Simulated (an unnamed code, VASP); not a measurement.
## One calculation of AgBr, two programs

```
Ag Br
1.0
     0.00000    2.88605    2.88605
     2.88605    0.00000    2.88605
     2.88605    2.88605    0.00000
Ag Br
1 1
Direct
  0.50000 0.50000 0.50000
  0.00000 0.00000 0.00000
```

Alike in both runs: task electric field gradients; functional revPBE; k mesh 7 × 7 × 7; occupations fermi-dirac, width 0.02 eV; no spin polarisation.

```csv
,VASP,unnamed code
version,VASP 6.6.1,unnamed code
potentials or method,"VASP PAW PBE potentials, release 64 (Ag, Br), cutoff 400 eV","PAW with the unnamed code's default frozen-core files, scalar-relativistic"
valence electrons in the cell,18,26
```

The unnamed code gave:

* gap on the k mesh at the Fermi level (eV): 0.87
* pressure (GPa): 3.5

Problem. Estimate VASP's values.

Solution. gap on the k mesh at the Fermi level (eV): 0.87; pressure (GPa): 3.3.

VASP's potentials were made for PBE, not for revPBE. The functional is the same, so the differences come from potentials, cutoffs and numerics. VASP's potentials hold 18 valence electrons a cell and the unnamed code's 26, so a difference there can come from the potentials and not from the codes.

How long it took:

- unnamed code: 1.6 s of wall time on 1 thread of an AMD EPYC 9R45 (Zen 5), started by `dft run input.yaml --threads 1 --pin off --max-ram 2048MiB --backend cpu --events-out ev --progress --plain --runs-dir out`.

Each time is that of a single run on a host shared with other jobs, which can slow it. A time includes anything else that the run computed. The unnamed code was a development build. These times show the scale of the cost.
